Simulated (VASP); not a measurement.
# Sn in VASP: single point with PBE

Aim: the single point of Sn with PBE.

All numbers are computed with VASP 6.6.1; they aren't measurements. Logs are shortened: lines on timing, memory, paths and dates and some standing lists are left out, and cuts for length are marked.

**1. The cell of the first run**

The cell holds a slab with vacuum, 1 atom: a = 2.971 Å, b = 2.971 Å, c = 16.000 Å, α = 90.00°, β = 90.00°, γ = 90.00°.

**2. Single point, PBE**

File INCAR:

```
SYSTEM = Sn
PREC = Accurate
ENCUT = 400
EDIFF = 1E-6
ISMEAR = -1
SIGMA = 0.02
LREAL = .False.
LASPH = .True.
NELM = 120
ALGO = Normal
ISIF = 2
LWAVE = .False.
LCHARG = .False.
LDIPOL = .True.
IDIPOL = 3
DIPOL = 0.5 0.5 0.500
GGA = PE
EFIELD = -0.1
NBANDS = 13
GGA_COMPAT = .False.
NELMDL = -8
```

File KPOINTS:

```
regular mesh
0
Gamma
  10 10 1
  0 0 0
```

File POSCAR:

```
Sn
1.0
    2.9707898472      0.0000000000      0.0000000000
    0.0000000000      2.9707898472      0.0000000000
    0.0000000000      0.0000000000     16.0000000000
Sn
1
Direct
    0.0000000000      0.0000000000      0.5000000000
```

Potentials or basis: VASP PAW PBE potentials, release 64 (Sn_d).

Run with:

```console
> cat potpaw_PBE.64/Sn_d/POTCAR > POTCAR
> mpirun -np 1 vasp_std > vasp.out
```

OUTCAR:

```text
SYSTEM = Sn
   PREC = Accurate
   ENCUT = 400
   EDIFF = 1E-6
   ISMEAR = -1
   LREAL = .False.
   LASPH = .True.
   NELM = 120
   ISIF = 2
   GGA = PE
   NELMDL = -8

 ion  position               nearest neighbor table
   1  0.000  0.000  0.500-

  LATTYP: Found a simple tetragonal cell.
 ALAT       =     2.9707898472
 C/A-ratio  =     5.3857730849

  Lattice vectors:

 A1 = (   2.9707898472,   0.0000000000,   0.0000000000)
 A2 = (   0.0000000000,   2.9707898472,   0.0000000000)
 A3 = (   0.0000000000,   0.0000000000,  16.0000000000)

Analysis of symmetry for initial positions (statically):
=====================================================================
 Subroutine PRICEL returns:
 Original cell was already a primitive cell.

 Routine SETGRP: Setting up the symmetry group for a
 simple tetragonal supercell.

 Subroutine GETGRP returns: Found 16 space group operations
 (whereof 16 operations were pure point group operations)
 out of a pool of 16 trial point group operations.

The static configuration has the point symmetry D_4h.

Analysis of symmetry for dynamics (positions and initial velocities):
=====================================================================
 An external electric field (EFIELD) may reduce the allowed symmetry operations
 Subroutine PRICEL returns:
 Original cell was already a primitive cell.

 Routine SETGRP: Setting up the symmetry group for a
 simple tetragonal supercell.

 Subroutine GETGRP returns: Found  8 space group operations
 (whereof  8 operations were pure point group operations)
 out of a pool of 16 trial point group operations.

The dynamic configuration has the point symmetry C_4v.

 Subroutine INISYM returns: Found  8 space group operations
 (whereof  8 operations are pure point group operations),
 and found     1 'primitive' translations

----------------------------------------------------------------------------------------

                                     Primitive cell

  volume of cell :     141.2095

  direct lattice vectors                    reciprocal lattice vectors
     2.970789847  0.000000000  0.000000000     0.336610818  0.000000000  0.000000000
     0.000000000  2.970789847  0.000000000     0.000000000  0.336610818  0.000000000
     0.000000000  0.000000000 16.000000000     0.000000000  0.000000000  0.062500000

  length of vectors
     2.970789847  2.970789847 16.000000000     0.336610818  0.336610818  0.062500000

  position of ions in fractional coordinates (direct lattice)
     0.000000000  0.000000000  0.500000000

  ion indices of the primitive-cell ions
   primitive index   ion index
[... 84 lines left out ...]
   ISMEAR =    -1;   SIGMA  =   0.02  broadening in eV -4-tet -1-fermi 0-gaus
   EFERMI_NEDOS =   21; number of points for ismear=-14 and -15
   IALGO  =     38    algorithm
   IMIX   =      4    mixing-type and parameters
     AMIX     =   0.40;   BMIX     =  1.00
     AMIX_MAG =   1.60;   BMIX_MAG =  1.00
  volume/ion in A,a.u.               =     141.21       952.93
  Fermi-wavevector in a.u.,A,eV,Ry     =   0.757698  1.431842  7.811193  0.574106
  Thomas-Fermi vector in A             =   1.856103
   LORBIT       =      0    0 simple, 1 ext, 2 COOP (PROOUT), +10 PAW based schemes
   GGA     = PE    functional components
   LHFCALC =     F    Hartree Fock is set to
   AEXX    =    0.0000 exact exchange contribution
   IVDW    =     0    specifies the selected vdW correction
   LEPSILON=     F    determine dielectric tensor
   LRPA    =     F    only Hartree local field effects (RPA)
 non-spin polarized calculation
  energy-cutoff  :      400.00
  volume of cell :      141.21
 maximum number of plane-waves:      2596
 NGX is ok and might be reduce to    20
   NGX =  9   NGY =  9   NGZ = 53

 number of electron      13.9999968 magnetization

 dipolmoment           0.000000      0.000000     -0.017765 electrons x Angstroem

 Free energy of the ion-electron system (eV)
  ---------------------------------------------------
  ext. energy  EPLUGINS =         0.00000000
  ---------------------------------------------------
  free energy    TOTEN  =        -3.25822791 eV

  energy without entropy =       -3.25680130  energy(sigma->0) =       -3.25751461

 E-fermi :  -1.8189     XC(G=0):  -2.9122

 val. band max:       -1.8562538452   @ k =   0.3000   0.1000   0.0000
 cond. band min:      -1.7250371206   @ k =   0.3000   0.2000   0.0000
 fundamental gap:      0.1312167247
 Fermi energy:        -1.8189396484

 k-point     1 :       0.0000    0.0000    0.0000
  band No.  band energies     occupation
      1     -23.5655      2.00000
      2     -23.4492      2.00000
      3     -23.2094      2.00000
      4     -23.2094      2.00000
      5     -23.0685      2.00000
      6     -11.5369      2.00000
      7      -3.9442      2.00000
      8       1.1373      0.00000
      9       2.2213      0.00000
     10       2.7146      0.00000
     11       4.7903      0.00000
     12       5.0100      0.00000
     13       5.4449      0.00000
[... 306 lines left out ...]
  band No.  band energies     occupation
      1     -23.3795      2.00000
      2     -23.3449      2.00000
      3     -23.3449      2.00000
      4     -23.2042      2.00000
      5     -22.9113      2.00000
      6      -4.0032      2.00000
      7      -2.8762      2.00000
      8      -2.8762      2.00000
      9       2.1233      0.00000
     10       2.3823      0.00000
     11       6.2804      0.00000
     12       6.2804      0.00000
     13       6.9849      0.00000

------------------------ aborting loop because EDIFF is reached ----------------------------------------

 vacuum level on the upper side and lower side of the slab       (xc-potential included)         0.578        -0.687

  FORCE on cell =-STRESS in cart. coord.  units (eV):
  Direction    XX          YY          ZZ          XY          YZ          ZX
  --------------------------------------------------------------------------------------
  -------------------------------------------------------------------------------------
  Total       -0.0237831     -0.0237831     -0.0166086      0.0000000      0.0000000      0.0000000
  in kB       -0.2698459     -0.2698459     -0.1884430      0.0000000      0.0000000      0.0000000
  external PRESSURE =      -0.2427116 kB  Pullay stress =       0.0000000 kB

 VOLUME and BASIS-vectors are now :
 -----------------------------------------------------------------------------
  energy-cutoff  :      400.00
  volume of cell :      141.21
      direct lattice vectors                 reciprocal lattice vectors
     2.970789847  0.000000000  0.000000000     0.336610818  0.000000000  0.000000000
     0.000000000  2.970789847  0.000000000     0.000000000  0.336610818  0.000000000
     0.000000000  0.000000000 16.000000000     0.000000000  0.000000000  0.062500000

 POSITION                                       TOTAL-FORCE (eV/Angst)
 -----------------------------------------------------------------------------------
      0.00000      0.00000      8.00000         0.000000     -0.000000     -0.000013
 -----------------------------------------------------------------------------------
    total drift:                                0.000000      0.000000     -0.000013

  FREE ENERGIE OF THE ION-ELECTRON SYSTEM (eV)
  ---------------------------------------------------
  free  energy   TOTEN  =        -3.2582279143 eV

  energy  without entropy=       -3.2568012990  energy(sigma->0) =       -3.25751461

 vacuum level on the upper side and lower side of the slab         2.948         1.771
```

OSZICAR:

```text
N       E                     dE             d eps       ncg     rms          rms(c)
DAV:   1     0.696417470904E+02    0.69642E+02   -0.62773E+03   610   0.759E+02
DAV:   2     0.211219378404E+01   -0.67530E+02   -0.64315E+02   619   0.203E+02
DAV:   3    -0.314413296453E+01   -0.52563E+01   -0.52435E+01   641   0.705E+01
[... 14 lines left out ...]
DAV:  18    -0.325817440601E+01   -0.45018E-04   -0.14865E-06   577   0.411E-03    0.116E-03
DAV:  19    -0.325821895811E+01   -0.44552E-04   -0.26264E-06   552   0.464E-03    0.501E-04
DAV:  20    -0.325822510428E+01   -0.61462E-05   -0.21058E-07   576   0.121E-03    0.189E-04
DAV:  21    -0.325822736902E+01   -0.22647E-05   -0.75119E-08   472   0.103E-03    0.858E-05
DAV:  22    -0.325822791431E+01   -0.54528E-06   -0.19566E-08   457   0.376E-04
   1 F= -.32582279E+01 E0= -.32575146E+01  d E =-.142662E-02
```

It took 36 s on 1 thread of Intel Xeon (Emerald Rapids), shared host; peak memory 0.2 GiB.

What came out:

```
Free energy            : -3.2582 eV
Band gap on the k mesh : zero (bands 7 and 8 overlap by 1.75 eV)
```

Caveat: spin-orbit coupling is left out, which moves the levels of the heavy elements.

The gap in the log of VASP goes by the Fermi energy; the results here count the filled bands.